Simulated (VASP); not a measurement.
# NaF (Pm-3m) in VASP: a series of runs

Runs on NaF. Level: PBEsol. Tasks: single point, relaxation of cell and atoms.

All numbers are computed with VASP 6.6.1; they aren't measurements. Logs are shortened: lines on timing, memory, paths and dates and some standing lists are left out, and cuts for length are marked.

**1. The cell of the first run**

Symmetry: Pm-3m, No. 221, cubic system. Conventional cell: a = 2.379 Å, b = 2.379 Å, c = 2.379 Å, α = 90.00°, β = 90.00°, γ = 90.00°. Within 2.7 Å of Na (site symmetry m-3m) lie 8 F at 2.06 Å and 6 Na at 2.38 Å. Within 2.7 Å of F (site symmetry m-3m) lie 8 Na at 2.06 Å and 6 F at 2.38 Å.

**2. Single point, PBEsol**

Input file INCAR:

```
SYSTEM = NaF
PREC = Accurate
ENCUT = 600
EDIFF = 1E-6
ISMEAR = 0
SIGMA = 0.02
LREAL = .FALSE.
LASPH = .TRUE.
NELM = 120
ALGO = Normal
ISIF = 2
LWAVE = .FALSE.
LCHARG = .TRUE.
GGA = PS
LELF = .TRUE.
LVHAR = .TRUE.
NBANDS = 14
GGA_COMPAT = .FALSE.
```

Input file KPOINTS:

```
regular mesh
0
G
  10 10 10
  0 0 0
```

Input file POSCAR:

```
NaF
1.0
    2.3785193017      0.0000000000      0.0000000000
    0.0000000000      2.3785193017      0.0000000000
    0.0000000000      0.0000000000      2.3785193017
Na F
1 1
Direct
    0.0000000000      0.0000000000      0.0000000000
    0.5000000000      0.5000000000      0.5000000000
```

Potentials or basis: VASP PAW PBE potentials, release 64 (Na_pv, F).

Started as:

```sh
$ cat potpaw_PBE.64/Na_pv/POTCAR potpaw_PBE.64/F/POTCAR > POTCAR
$ mpirun -np 1 vasp_std > vasp.out
```

OUTCAR:

```text
SYSTEM = NaF
   PREC = Accurate
   ENCUT = 600
   EDIFF = 1E-6
   ISMEAR = 0
   LREAL = .FALSE.
   LASPH = .TRUE.
   NELM = 120
   ISIF = 2
   GGA = PS

 ion  position               nearest neighbor table
   1  0.000  0.000  0.000-   2 2.06   2 2.06   2 2.06   2 2.06   2 2.06   2 2.06   2 2.06   2 2.06

   2  0.500  0.500  0.500-   1 2.06   1 2.06   1 2.06   1 2.06   1 2.06   1 2.06   1 2.06   1 2.06

  LATTYP: Found a simple cubic cell.
 ALAT       =     2.3785193017

  Lattice vectors:

 A1 = (   2.3785193017,   0.0000000000,   0.0000000000)
 A2 = (   0.0000000000,   2.3785193017,   0.0000000000)
 A3 = (   0.0000000000,   0.0000000000,   2.3785193017)

Analysis of symmetry for initial positions (statically):
=====================================================================
 Subroutine PRICEL returns:
 Original cell was already a primitive cell.

 Routine SETGRP: Setting up the symmetry group for a
 simple cubic supercell.

 Subroutine GETGRP returns: Found 48 space group operations
 (whereof 48 operations were pure point group operations)
 out of a pool of 48 trial point group operations.

The static configuration has the point symmetry O_h .

Analysis of symmetry for dynamics (positions and initial velocities):
=====================================================================
 Subroutine PRICEL returns:
 Original cell was already a primitive cell.

 Routine SETGRP: Setting up the symmetry group for a
 simple cubic supercell.

 Subroutine GETGRP returns: Found 48 space group operations
 (whereof 48 operations were pure point group operations)
 out of a pool of 48 trial point group operations.

The dynamic configuration has the point symmetry O_h .

 Subroutine INISYM returns: Found 48 space group operations
 (whereof 48 operations are pure point group operations),
 and found     1 'primitive' translations

----------------------------------------------------------------------------------------

                                     Primitive cell

  volume of cell :      13.4561

  direct lattice vectors                    reciprocal lattice vectors
     2.378519302  0.000000000  0.000000000     0.420429634  0.000000000  0.000000000
     0.000000000  2.378519302  0.000000000     0.000000000  0.420429634  0.000000000
     0.000000000  0.000000000  2.378519302     0.000000000  0.000000000  0.420429634

  length of vectors
     2.378519302  2.378519302  2.378519302     0.420429634  0.420429634  0.420429634

  position of ions in fractional coordinates (direct lattice)
     0.000000000  0.000000000  0.000000000
     0.500000000  0.500000000  0.500000000

  ion indices of the primitive-cell ions
   primitive index   ion index
                 1           1
                 2           2

----------------------------------------------------------------------------------------

 KPOINTS: regular mesh

Automatic generation of k-mesh.
 Grid dimensions read from file:
 generate k-points for:   10   10   10

 Generating k-lattice:

  Cartesian coordinates                     Fractional coordinates (reciprocal lattice)
     0.042042963  0.000000000  0.000000000     0.100000000  0.000000000  0.000000000
     0.000000000  0.042042963  0.000000000     0.000000000  0.100000000  0.000000000
     0.000000000  0.000000000  0.042042963     0.000000000  0.000000000  0.100000000

  Length of vectors
     0.042042963  0.042042963  0.042042963

  Shift w.r.t. Gamma in fractional coordinates (k-lattice)
     0.000000000  0.000000000  0.000000000

 Subroutine IBZKPT returns following result:
 ===========================================

 Found     56 irreducible k-points:

 Following reciprocal coordinates:
            Coordinates               Weight
  0.000000  0.000000  0.000000      1.000000
  0.100000  0.000000  0.000000      6.000000
  0.200000  0.000000  0.000000      6.000000
  0.300000  0.000000  0.000000      6.000000
  0.400000  0.000000  0.000000      6.000000
  0.500000  0.000000  0.000000      3.000000
[... 16 lines left out ...]
  0.200000  0.100000  0.100000     24.000000
  0.300000  0.100000  0.100000     24.000000
 [... further k-points ...]
   k-points           NKPTS =     56   k-points in BZ     NKDIM =     56   number of bands    NBANDS=     14
   number of dos      NEDOS =    301   number of ions     NIONS =      2
   total plane-waves  NPLWV =   8000
   dimension x,y,z NGX =    20 NGY =   20 NGZ =   20
   dimension x,y,z NGXF=    40 NGYF=   40 NGZF=   40
   ions per type =               1   1
   NGX,Y,Z   is equivalent  to a cutoff of  13.98, 13.98, 13.98 a.u.
   NGXF,Y,Z  is equivalent  to a cutoff of  27.96, 27.96, 27.96 a.u.
 SYSTEM =  NaF
   PREC   = accura    normal or accurate (medium, high low for compatibility)
   ISTART =      0    job   : 0-new  1-cont  2-samecut
   ICHARG =      2    charge: 1-file 2-atom 10-const
   ISPIN  =      1    spin polarized calculation?
   LNONCOLLINEAR =      F non collinear calculations
   LSORBIT =      F    spin-orbit coupling
   LASPH  =      T    aspherical Exc in radial PAW
   ENCUT  =  600.0 eV  44.10 Ry    6.64 a.u.   4.75  4.75  4.75*2*pi/ulx,y,z
   NELM   =    120;   NELMIN=  2; NELMDL= -5     # of ELM steps
   EDIFF  = 0.1E-05   stopping-criterion for ELM
   LREAL  =      F    real-space projection
   EDIFFG = 0.1E-04   stopping-criterion for IOM
   NSW    =      0    number of steps for IOM
   IBRION =     -1    ionic relax: 0-MD 1-quasi-New 2-CG
   NFREE  =      0    steps in history (QN), initial steepest desc. (CG)
   ISIF   =      2    stress and relaxation
   ISYM   =      2    0-nonsym 1-usesym 2-fastsym
   POTIM  = 0.5000    time-step for ionic-motion
   TEBEG  =    0.0;   TEEND  =   0.0 temperature during run
   PSTRESS=    0.0 pullay stress
   NELECT =      14.0000    total number of electrons
   NUPDOWN=      -1.0000    fix difference up-down
   EMIN   =  10.00;   EMAX   =-10.00  energy-range for DOS
   EFERMI =   0.00;   METHOD = LEGACY
   ISMEAR =     0;   SIGMA  =   0.02  broadening in eV -4-tet -1-fermi 0-gaus
   EFERMI_NEDOS =   21; number of points for ismear=-14 and -15
   IALGO  =     38    algorithm
   IMIX   =      4    mixing-type and parameters
     AMIX     =   0.40;   BMIX     =  1.00
     AMIX_MAG =   1.60;   BMIX_MAG =  1.00
  volume/ion in A,a.u.               =       6.73        45.40
  Fermi-wavevector in a.u.,A,eV,Ry     =   1.658864  3.134799 37.440925  2.751830
  Thomas-Fermi vector in A             =   2.746372
   LORBIT       =      0    0 simple, 1 ext, 2 COOP (PROOUT), +10 PAW based schemes
   GGA     = PS    functional components
   LHFCALC =     F    Hartree Fock is set to
   AEXX    =    0.0000 exact exchange contribution
   IVDW    =     0    specifies the selected vdW correction
   LEPSILON=     F    determine dielectric tensor
   LRPA    =     F    only Hartree local field effects (RPA)
 non-spin polarized calculation
 Gauss-broadening in eV      SIGMA  =   0.02
  energy-cutoff  :      600.00
  volume of cell :       13.46
 maximum number of plane-waves:       468
 NGX is ok and might be reduce to    20

 number of electron      14.0000001 magnetization

 Free energy of the ion-electron system (eV)
  ---------------------------------------------------
  ext. energy  EPLUGINS =         0.00000000
  ---------------------------------------------------
  free energy    TOTEN  =        -6.91750118 eV

  energy without entropy =       -6.91750118  energy(sigma->0) =       -6.91750118

 E-fermi :   3.3998     XC(G=0): -12.9328

 val. band max:        3.2160948267   @ k =   0.5000   0.5000   0.0000
 cond. band min:      13.7413886800   @ k =   0.0000   0.0000   0.0000
 fundamental gap:     10.5252938533
 Fermi energy:         3.3998078026

 k-point     1 :       0.0000    0.0000    0.0000
  band No.  band energies     occupation
      1     -18.6013      2.00000
      2     -16.1950      2.00000
      3     -16.1950      2.00000
      4     -16.1950      2.00000
      5       2.6611      2.00000
      6       2.6611      2.00000
      7       2.6611      2.00000
      8      13.7414      0.00000
      9      20.5874      0.00000
     10      20.5874      0.00000
     11      36.1195      0.00000
     12      36.1195      0.00000
     13      36.1195      0.00000
     14      42.1487      0.00000

 k-point     2 :       0.1000    0.0000    0.0000
  band No.  band energies     occupation
      1     -18.7127      2.00000
      2     -16.1814      2.00000
      3     -16.1814      2.00000
      4     -16.0735      2.00000
      5       2.1574      2.00000
      6       2.6697      2.00000
      7       2.6697      2.00000
      8      14.1730      0.00000
      9      20.8513      0.00000
     10      20.8819      0.00000
     11      35.9077      0.00000
     12      35.9077      0.00000
     13      36.2441      0.00000
     14      40.8315      0.00000

 k-point     3 :       0.2000    0.0000    0.0000
  band No.  band energies     occupation
      1     -18.9836      2.00000
      2     -16.1459      2.00000
      3     -16.1459      2.00000
      4     -15.7633      2.00000
      5       0.9705      2.00000
      6       2.6919      2.00000
      7       2.6919      2.00000
      8      15.2438      0.00000
      9      21.4543      0.00000
     10      21.6421      0.00000
     11      35.2878      0.00000
     12      35.2878      0.00000
     13      36.9095      0.00000
     14      37.5227      0.00000
[... 324 lines left out ...]
 k-point    23 :       0.2000    0.1000    0.1000
  band No.  band energies     occupation
      1     -18.9444      2.00000
      2     -16.3435      2.00000
      3     -16.2309      2.00000
      4     -15.5098      2.00000
      5       1.0497      2.00000
      6       2.2697      2.00000
      7       2.3502      2.00000
      8      15.9344      0.00000
      9      21.8869      0.00000
     10      22.0241      0.00000
     11      33.1940      0.00000
     12      34.0368      0.00000
     13      36.0756      0.00000
     14      36.9318      0.00000

 k-point    24 :       0.3000    0.1000    0.1000
  band No.  band energies     occupation
      1     -19.1311      2.00000
      2     -16.3032      2.00000
      3     -16.1817      2.00000
      4     -15.3043      2.00000
      5      -0.1472      2.00000
      6       2.3823      2.00000
      7       2.3839      2.00000
      8      17.1930      0.00000
      9      21.9615      0.00000
     10      23.0721      0.00000
     11      31.3492      0.00000
     12      32.6678      0.00000
     13      35.0543      0.00000
     14      36.4091      0.00000

 [... further k-points ...]

------------------------ aborting loop because EDIFF is reached ----------------------------------------

  FORCE on cell =-STRESS in cart. coord.  units (eV):
  Direction    XX          YY          ZZ          XY          YZ          ZX
  --------------------------------------------------------------------------------------
  -------------------------------------------------------------------------------------
  Total        7.5891157      7.5891157      7.5891157     -0.0000000     -0.0000000      0.0000000
  in kB      903.6114278    903.6114278    903.6114278     -0.0000000     -0.0000000      0.0000000
  external PRESSURE =     903.6114278 kB  Pullay stress =       0.0000000 kB

 VOLUME and BASIS-vectors are now :
 -----------------------------------------------------------------------------
  energy-cutoff  :      600.00
  volume of cell :       13.46
      direct lattice vectors                 reciprocal lattice vectors
     2.378519302  0.000000000  0.000000000     0.420429634  0.000000000  0.000000000
     0.000000000  2.378519302  0.000000000     0.000000000  0.420429634  0.000000000
     0.000000000  0.000000000  2.378519302     0.000000000  0.000000000  0.420429634

 POSITION                                       TOTAL-FORCE (eV/Angst)
 -----------------------------------------------------------------------------------
      0.00000      0.00000      0.00000         0.000000      0.000000      0.000000
      1.18926      1.18926      1.18926         0.000000      0.000000      0.000000
 -----------------------------------------------------------------------------------
    total drift:                               -0.000000      0.000000      0.000000

  FREE ENERGIE OF THE ION-ELECTRON SYSTEM (eV)
  ---------------------------------------------------
  free  energy   TOTEN  =        -6.9175011793 eV

  energy  without entropy=       -6.9175011793  energy(sigma->0) =       -6.91750118
```

Wall time 7.5 s (1 thread of AMD EPYC 7R13 (Zen 3), shared host); peak memory 0.09 GiB.

Results:

| Quantity | Value |
| --- | --- |
| Free energy | -6.9175 eV |
| Pressure | 90.4 GPa |
| Band gap on the k mesh | 10.53 eV (least direct gap 11.08 eV) |

Levels at points of the mesh, in eV from the valence-band top:
```
           k point  band 3  band 4  band 5  band 6  band 7  band 8  band 9  band 10  band 11  band 12
(0.00, 0.00, 0.00)  -19.41  -19.41   -0.56   -0.56   -0.56   10.53   17.37    17.37    32.90    32.90
(0.50, 0.00, 0.00)  -19.27  -18.14   -4.88   -0.47   -0.47   15.64   17.42    23.47    24.53    30.14
(0.50, 0.50, 0.00)  -20.28  -19.18   -3.26   -3.26    0.00   14.90   19.67    21.32    21.32    28.46
(0.50, 0.50, 0.50)  -20.03  -19.48   -3.44   -3.44   -3.44   18.25   18.25    18.25    25.51    25.51
```

Caveat: the cell stands under pressure; the PAW data sets were made with another functional, which shifts forces and pressure a little. A k mesh can miss the band edges.

**3. Relaxation of cell and atoms, PBEsol, target pressure 88 GPa, at which the enthalpy is minimised**

Input file INCAR:

```
ALGO = Normal
EDIFF = 1E-7
EDIFFG = -0.05
ENCUT = 600
GGA = PS
GGA_COMPAT = F
IBRION = 2
ISIF = 3
ISMEAR = 0
LASPH = T
LCHARG = F
LREAL = F
LWAVE = F
NELM = 120
NELMIN = 4
NSW = 80
PREC = Accurate
PSTRESS = 880.0
SIGMA = 0.1
```

Input file KPOINTS:

```
k-points
0
Gamma
  8 8 8
```

POSCAR is that of step 2.

Potentials or basis: VASP PAW PBE potentials, release 64 (Na_pv, F).

Started as:

```sh
$ cat potpaw_PBE.64/Na_pv/POTCAR potpaw_PBE.64/F/POTCAR > POTCAR
$ mpirun -np 1 vasp_std > vasp.out
```

Wall time 9.7 s (1 thread of AMD EPYC 7R13 (Zen 3), shared host); peak memory 0.09 GiB.

It converged, with:

```
Free energy                                                : -6.9623 eV
Relaxed volume                                             : 6.77 Å³/atom
Relaxed cell                                               : a = 2.383 Å, b = 2.383 Å, c = 2.383 Å, α = 90.00°, β = 90.00°, γ = 90.00°
Space group after relaxing (to 0.1 Å)                      : Pm-3m (No. 221)
Energy change on relaxing (the run minimises the enthalpy) : -22.4 meV/atom
Ionic steps                                                : 3
Pressure after relaxing                                    : 88.0 GPa
Band gap on the k mesh                                     : 10.45 eV (least direct gap 11.00 eV)
```

The path:
```tsv
step	energy change (eV)	largest force (eV/Å)	pressure (GPa)	volume (Å³)
1	0.0000	0.0000	90.30	13.46
2	-0.1034	0.0000	84.99	13.65
3	-0.0448	0.0000	88.02	13.54
```

Final structure:
```
Na F
1.0
     2.38326    0.00000    0.00000
     0.00000    2.38326    0.00000
     0.00000    0.00000    2.38326
Na F
1 1
Direct
  0.00000 0.00000 0.00000
  0.50000 0.50000 0.50000
```

Levels at points of the mesh, in eV from the valence-band top:
```tsv
k point	band 5	band 6	band 7	band 8	band 9	band 10
(0.00, 0.00, 0.00)	-0.55	-0.55	-0.55	10.45	17.35	17.35
(0.50, 0.00, 0.00)	-4.84	-0.46	-0.46	15.56	17.34	23.43
(0.50, 0.50, 0.00)	-3.25	-3.25	0.00	14.86	19.61	21.23
(0.50, 0.50, 0.50)	-3.41	-3.41	-3.41	18.20	18.20	18.20
```

Caveat: the cell is relaxed towards a set pressure, so the run minimises the enthalpy, not the energy; the PAW data sets were made with another functional, which shifts forces and pressure a little.

[end of part 1 of 2]
